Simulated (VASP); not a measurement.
# TiN (Fm-3m) in VASP: notebook

The runs below take TiN through single point, with r2SCAN.

All numbers are computed with VASP 6.6.1; they aren't measurements. Logs are shortened: lines on timing, memory, paths and dates and some standing lists are left out, and cuts for length are marked.

## (1) The cell of the first run

It takes space group Fm-3m (No. 225, cubic). The conventional cell has a = 4.146 Å, b = 4.146 Å, c = 4.146 Å, α = 90.00°, β = 90.00°, γ = 90.00°. Ti (site symmetry m-3m) has 6 N at 2.07 Å within 2.7 Å. Within 2.7 Å of N (site symmetry m-3m) lie 6 Ti at 2.07 Å.

## (2) Single point, r2SCAN (8.91 Å³/atom)

The input, POSCAR:

```
TiN
1.0
    0.0000000000      2.0730470497      2.0730470497
    2.0730470497      0.0000000000      2.0730470497
    2.0730470497      2.0730470497      0.0000000000
Ti N
1 1
Direct
    0.0000000000      0.0000000000      0.0000000000
    0.5000000000      0.5000000000      0.5000000000
```

The input, INCAR.step1:

```
SYSTEM = TiN
PREC = Accurate
ENCUT = 1460
ISMEAR = 0
SIGMA = 0.1
LREAL = .False.
LASPH = .True.
NELM = 120
NBANDS = 16
GGA = PE
ALGO = Normal
EDIFF = 1E-5
LWAVE = .True.
LCHARG = .False.
GGA_COMPAT = .False.
```

The input, INCAR.step2:

```
SYSTEM = TiN
PREC = Accurate
ENCUT = 1460
EDIFF = 1E-6
ISMEAR = 0
SIGMA = 0.1
LREAL = .False.
LASPH = .True.
NELM = 120
ALGO = Normal
ISIF = 2
LWAVE = .False.
LCHARG = .True.
METAGGA = R2SCAN
LMIXTAU = .True.
LELF = .True.
LVHAR = .True.
NBANDS = 16
ISTART = 1
GGA_COMPAT = .False.
```

The input, KPOINTS:

```
Automatic mesh
0
Gamma
  18 18 18
  0 0 0
```

Potentials or basis: VASP PAW PBE potentials, release 64 (Ti_sv, N_h).

Started as:

```console
cat potpaw_PBE.64/Ti_sv/POTCAR potpaw_PBE.64/N_h/POTCAR > POTCAR
cp INCAR.step1 INCAR
mpirun -np 1 vasp_std > vasp.out
cp INCAR.step2 INCAR
mpirun -np 1 vasp_std > vasp.out
```

OUTCAR:

```text
SYSTEM = TiN
   PREC = Accurate
   ENCUT = 1460
   EDIFF = 1E-6
   ISMEAR = 0
   LREAL = .False.
   LASPH = .True.
   NELM = 120
   ISIF = 2
   METAGGA = R2SCAN
   ISTART = 1

 ion  position               nearest neighbor table
   1  0.000  0.000  0.000-   2 2.07   2 2.07   2 2.07   2 2.07   2 2.07   2 2.07
   2  0.500  0.500  0.500-   1 2.07   1 2.07   1 2.07   1 2.07   1 2.07   1 2.07

  LATTYP: Found a face centered cubic cell.
 ALAT       =     4.1460940994

  Lattice vectors:

 A1 = (   0.0000000000,   2.0730470497,   2.0730470497)
 A2 = (   2.0730470497,   0.0000000000,   2.0730470497)
 A3 = (   2.0730470497,   2.0730470497,   0.0000000000)

Analysis of symmetry for initial positions (statically):
=====================================================================
 Subroutine PRICEL returns:
 Original cell was already a primitive cell.

 Routine SETGRP: Setting up the symmetry group for a
 face centered cubic supercell.

 Subroutine GETGRP returns: Found 48 space group operations
 (whereof 48 operations were pure point group operations)
 out of a pool of 48 trial point group operations.

The static configuration has the point symmetry O_h .

Analysis of symmetry for dynamics (positions and initial velocities):
=====================================================================
 Subroutine PRICEL returns:
 Original cell was already a primitive cell.

 Routine SETGRP: Setting up the symmetry group for a
 face centered cubic supercell.

 Subroutine GETGRP returns: Found 48 space group operations
 (whereof 48 operations were pure point group operations)
 out of a pool of 48 trial point group operations.

The dynamic configuration has the point symmetry O_h .

 Subroutine INISYM returns: Found 48 space group operations
 (whereof 48 operations are pure point group operations),
 and found     1 'primitive' translations

----------------------------------------------------------------------------------------

                                     Primitive cell

  volume of cell :      17.8179

  direct lattice vectors                    reciprocal lattice vectors
     0.000000000  2.073047050  2.073047050    -0.241190860  0.241190860  0.241190860
     2.073047050  0.000000000  2.073047050     0.241190860 -0.241190860  0.241190860
     2.073047050  2.073047050  0.000000000     0.241190860  0.241190860 -0.241190860

  length of vectors
     2.931731253  2.931731253  2.931731253     0.417754823  0.417754823  0.417754823

  position of ions in fractional coordinates (direct lattice)
     0.000000000  0.000000000  0.000000000
     0.500000000  0.500000000  0.500000000

  ion indices of the primitive-cell ions
   primitive index   ion index
                 1           1
                 2           2

----------------------------------------------------------------------------------------

 KPOINTS: Automatic mesh

Automatic generation of k-mesh.
 Grid dimensions read from file:
 generate k-points for:   18   18   18

 Generating k-lattice:

  Cartesian coordinates                     Fractional coordinates (reciprocal lattice)
    -0.013399492  0.013399492  0.013399492     0.055555556  0.000000000  0.000000000
     0.013399492 -0.013399492  0.013399492     0.000000000  0.055555556  0.000000000
     0.013399492  0.013399492 -0.013399492     0.000000000  0.000000000  0.055555556

  Length of vectors
     0.023208601  0.023208601  0.023208601

  Shift w.r.t. Gamma in fractional coordinates (k-lattice)
     0.000000000  0.000000000  0.000000000

 Subroutine IBZKPT returns following result:
 ===========================================

 Found    195 irreducible k-points:

 Following reciprocal coordinates:
            Coordinates               Weight
  0.000000  0.000000  0.000000      1.000000
  0.055556  0.000000  0.000000      8.000000
  0.111111  0.000000  0.000000      8.000000
  0.166667  0.000000  0.000000      8.000000
  0.222222  0.000000  0.000000      8.000000
  0.277778  0.000000  0.000000      8.000000
[... 16 lines left out ...]
 -0.277778  0.055556  0.000000     24.000000
 -0.222222  0.055556  0.000000     24.000000
 [... further k-points ...]
   k-points           NKPTS =    195   k-points in BZ     NKDIM =    195   number of bands    NBANDS=     16
   number of dos      NEDOS =    301   number of ions     NIONS =      2
   total plane-waves  NPLWV =  64000
   dimension x,y,z NGX =    40 NGY =   40 NGZ =   40
   dimension x,y,z NGXF=    80 NGYF=   80 NGZF=   80
   ions per type =               1   1
   NGX,Y,Z   is equivalent  to a cutoff of  22.68, 22.68, 22.68 a.u.
   NGXF,Y,Z  is equivalent  to a cutoff of  45.36, 45.36, 45.36 a.u.
 SYSTEM =  TiN
   PREC   = accura    normal or accurate (medium, high low for compatibility)
   ISTART =      1    job   : 0-new  1-cont  2-samecut
   ICHARG =      0    charge: 1-file 2-atom 10-const
   ISPIN  =      1    spin polarized calculation?
   LNONCOLLINEAR =      F non collinear calculations
   LSORBIT =      F    spin-orbit coupling
   LASPH  =      T    aspherical Exc in radial PAW
   ENCUT  = 1460.0 eV 107.31 Ry   10.36 a.u.   9.13  9.13  9.13*2*pi/ulx,y,z
   NELM   =    120;   NELMIN=  2; NELMDL=  0     # of ELM steps
   EDIFF  = 0.1E-05   stopping-criterion for ELM
   LREAL  =      F    real-space projection
   EDIFFG = 0.1E-04   stopping-criterion for IOM
   NSW    =      0    number of steps for IOM
   IBRION =     -1    ionic relax: 0-MD 1-quasi-New 2-CG
   NFREE  =      0    steps in history (QN), initial steepest desc. (CG)
   ISIF   =      2    stress and relaxation
   ISYM   =      2    0-nonsym 1-usesym 2-fastsym
   POTIM  = 0.5000    time-step for ionic-motion
   TEBEG  =    0.0;   TEEND  =   0.0 temperature during run
   PSTRESS=    0.0 pullay stress
   NELECT =      17.0000    total number of electrons
   NUPDOWN=      -1.0000    fix difference up-down
   EMIN   =  10.00;   EMAX   =-10.00  energy-range for DOS
   EFERMI =   0.00;   METHOD = LEGACY
   ISMEAR =     0;   SIGMA  =   0.10  broadening in eV -4-tet -1-fermi 0-gaus
   EFERMI_NEDOS =   21; number of points for ismear=-14 and -15
   IALGO  =     38    algorithm
   IMIX   =      4    mixing-type and parameters
     AMIX     =   0.40;   BMIX     =  1.00
     AMIX_MAG =   1.60;   BMIX_MAG =  1.00
  volume/ion in A,a.u.               =       8.91        60.12
  Fermi-wavevector in a.u.,A,eV,Ry     =   1.611655  3.045586 35.340189  2.597431
  Thomas-Fermi vector in A             =   2.707010
   LORBIT       =      0    0 simple, 1 ext, 2 COOP (PROOUT), +10 PAW based schemes
   METAGGA = R2SCAN    functional components
   LHFCALC =     F    Hartree Fock is set to
   AEXX    =    0.0000 exact exchange contribution
   IVDW    =     0    specifies the selected vdW correction
   LEPSILON=     F    determine dielectric tensor
   LRPA    =     F    only Hartree local field effects (RPA)
 non-spin polarized calculation
 Gauss-broadening in eV      SIGMA  =   0.10
  energy-cutoff  :     1460.00
  volume of cell :       17.82
 maximum number of plane-waves:      2285
 NGX is ok and might be reduce to    40

 number of electron      17.0000000 magnetization

 Free energy of the ion-electron system (eV)
  ---------------------------------------------------
  ext. energy  EPLUGINS =         0.00000000
  ---------------------------------------------------
  free energy    TOTEN  =       -25.93745429 eV

  energy without entropy =      -25.93370016  energy(sigma->0) =      -25.93557723

 E-fermi :  12.9979     XC(G=0): -14.2941

 val. band max:       12.9904208422   @ k =   0.1111   0.0556   0.0000
 cond. band min:      13.0072330227   @ k =   0.4444   0.2222   0.1111
 fundamental gap:      0.0168121806
 Fermi energy:        12.9979128268

 k-point     1 :       0.0000    0.0000    0.0000
  band No.  band energies     occupation
      1     -47.2707      2.00000
      2     -22.1535      2.00000
      3     -22.1535      2.00000
      4     -22.1535      2.00000
      5      -5.7016      2.00000
      6      10.5068      2.00000
[... 8 lines left out ...]
     15      27.0940      0.00000
     16      34.2632      0.00000

 k-point     2 :       0.0556    0.0000    0.0000
  band No.  band energies     occupation
      1     -47.2667      2.00000
      2     -22.1809      2.00000
      3     -22.1555      2.00000
      4     -22.1555      2.00000
      5      -5.6330      2.00000
      6      10.1336      2.00000
[... 8 lines left out ...]
     15      27.1572      0.00000
     16      34.1866      0.00000

 k-point     3 :       0.1111    0.0000    0.0000
  band No.  band energies     occupation
      1     -47.2553      2.00000
      2     -22.2590      2.00000
      3     -22.1613      2.00000
      4     -22.1613      2.00000
      5      -5.4332      2.00000
      6       9.3065      2.00000
[... 8 lines left out ...]
     15      27.2700      0.00000
     16      33.8907      0.00000

 k-point     4 :       0.1667    0.0000    0.0000
  band No.  band energies     occupation
      1     -47.2377      2.00000
      2     -22.3768      2.00000
      3     -22.1701      2.00000
      4     -22.1701      2.00000
      5      -5.1183      2.00000
      6       8.3128      2.00000
[... 8 lines left out ...]
     15      27.2690      0.00000
     16      33.3271      0.00000
[... 324 lines left out ...]
 k-point    22 :      -0.3333    0.0556    0.0000
  band No.  band energies     occupation
      1     -47.1625      2.00000
      2     -22.8354      2.00000
      3     -22.2342      2.00000
      4     -22.1983      2.00000
      5      -3.6388      2.00000
      6       5.1534      2.00000
[... 8 lines left out ...]
     15      27.4689      0.00000
     16      29.8020      0.00000

 k-point    23 :      -0.2778    0.0556    0.0000
  band No.  band energies     occupation
      1     -47.1830      2.00000
      2     -22.7106      2.00000
      3     -22.2254      2.00000
      4     -22.1857      2.00000
      5      -4.0811      2.00000
      6       5.9431      2.00000
[... 8 lines left out ...]
     15      27.1157      0.00000
     16      30.6246      0.00000

 k-point    24 :      -0.2222    0.0556    0.0000
  band No.  band energies     occupation
      1     -47.2057      2.00000
      2     -22.5693      2.00000
      3     -22.2134      2.00000
      4     -22.1735      2.00000
      5      -4.5334      2.00000
      6       6.8453      2.00000
[... 8 lines left out ...]
     15      27.0853      0.00000
     16      31.5060      0.00000

 [... further k-points ...]

------------------------ aborting loop because EDIFF is reached ----------------------------------------

  FORCE on cell =-STRESS in cart. coord.  units (eV):
  Direction    XX          YY          ZZ          XY          YZ          ZX
  --------------------------------------------------------------------------------------
  -------------------------------------------------------------------------------------
  Total        2.5086470      2.5086470      2.5086470      0.0000000      0.0000000      0.0000000
  in kB      225.5758841    225.5758841    225.5758841      0.0000000      0.0000000      0.0000000
  external PRESSURE =     225.5758841 kB  Pullay stress =       0.0000000 kB

 VOLUME and BASIS-vectors are now :
 -----------------------------------------------------------------------------
  energy-cutoff  :     1460.00
  volume of cell :       17.82
      direct lattice vectors                 reciprocal lattice vectors
     0.000000000  2.073047050  2.073047050    -0.241190860  0.241190860  0.241190860
     2.073047050  0.000000000  2.073047050     0.241190860 -0.241190860  0.241190860
     2.073047050  2.073047050  0.000000000     0.241190860  0.241190860 -0.241190860

 POSITION                                       TOTAL-FORCE (eV/Angst)
 -----------------------------------------------------------------------------------
      0.00000      0.00000      0.00000        -0.000000     -0.000000     -0.000000
      2.07305      2.07305      2.07305         0.000000      0.000000      0.000000
 -----------------------------------------------------------------------------------
    total drift:                                0.000000     -0.000000     -0.000000

  FREE ENERGIE OF THE ION-ELECTRON SYSTEM (eV)
  ---------------------------------------------------
  free  energy   TOTEN  =       -25.9374542936 eV

  energy  without entropy=      -25.9337001575  energy(sigma->0) =      -25.93557723
```

Wall time 19 min (1 thread of Intel Xeon Platinum 8259CL at 2.50GHz (Skylake/Cascade Lake), shared host); peak memory 0.47 GiB.

Results:

| Quantity | Value |
| --- | --- |
| Free energy | -25.9375 eV |
| Pressure | 22.6 GPa |
| Band gap on the k mesh | zero (an odd number of electrons rules out a gap without spin polarisation) |

Caveat: the cell stands under pressure; the PAW data sets were made with another functional, which shifts forces and pressure a little; an odd number of electrons without spin polarisation forces a metal; a magnetic or distorted state may lie lower.

## (3) Single point, r2SCAN (10.05 Å³/atom)

This run uses another cell than the first one, of 10.05 Å³/atom.

The input, POSCAR:

```
TiN
1.0
    0.0000000000      2.1577534987      2.1577534987
    2.1577534987      0.0000000000      2.1577534987
    2.1577534987      2.1577534987      0.0000000000
Ti N
1 1
Direct
    0.0000000000      0.0000000000      0.0000000000
    0.5000000000      0.5000000000      0.5000000000
```

The input, INCAR.step1:

```
PREC = Accurate
ENCUT = 1460
ISMEAR = 0
SIGMA = 0.1
LREAL = F
LASPH = T
NELM = 120
NBANDS = 16
GGA = PE
ALGO = Normal
EDIFF = 1E-5
LWAVE = T
LCHARG = F
GGA_COMPAT = F
```

The input, INCAR.step2:

```
PREC = Accurate
ENCUT = 1460
EDIFF = 1E-6
ISMEAR = 0
SIGMA = 0.1
LREAL = F
LASPH = T
NELM = 120
ALGO = Normal
ISIF = 2
LWAVE = F
LCHARG = F
METAGGA = R2SCAN
LMIXTAU = T
NBANDS = 16
ISTART = 1
GGA_COMPAT = F
```

The input, KPOINTS:

```
regular mesh
0
Gamma
  18 18 18
```

Potentials or basis: VASP PAW PBE potentials, release 64 (Ti_sv, N_h).

Started as:

```console
cat potpaw_PBE.64/Ti_sv/POTCAR potpaw_PBE.64/N_h/POTCAR > POTCAR
cp INCAR.step1 INCAR
mpirun -np 1 vasp_std > vasp.out
cp INCAR.step2 INCAR
mpirun -np 1 vasp_std > vasp.out
```

Run time: 13 min. Hardware: 1 thread of Intel Xeon Platinum 8488C (Sapphire Rapids), shared host; peak memory 0.5 GiB.

Results (log left out):

```yaml
Free_energy: -25.9735 eV
Pressure: -14.0 GPa
Band_gap_on_the_k_mesh: zero (an odd number of electrons rules out a gap without spin polarisation)
```

Levels at points of the mesh, in eV from the Fermi level:
| k point | band 6 | band 7 | band 8 | band 9 | band 10 | band 11 | band 12 | band 13 |
| --- | --- | --- | --- | --- | --- | --- | --- | --- |
| (0.00, 0.00, 0.00) | -2.30 | -2.30 | -2.30 | -0.58 | -0.58 | -0.58 | 0.54 | 0.54 |
| (0.50, 0.00, 0.00) | -8.17 | -5.62 | -5.62 | 1.58 | 1.58 | 2.23 | 5.51 | 5.51 |
| (0.50, 0.50, 0.00) | -6.12 | -3.52 | -3.52 | -2.87 | 1.53 | 2.23 | 2.23 | 3.31 |

Caveat: the cell stands under tension; the PAW data sets were made with another functional, which shifts forces and pressure a little; an odd number of electrons without spin polarisation forces a metal; a magnetic or distorted state may lie lower.

The gap in the log of VASP goes by the Fermi energy; the results here count the filled bands.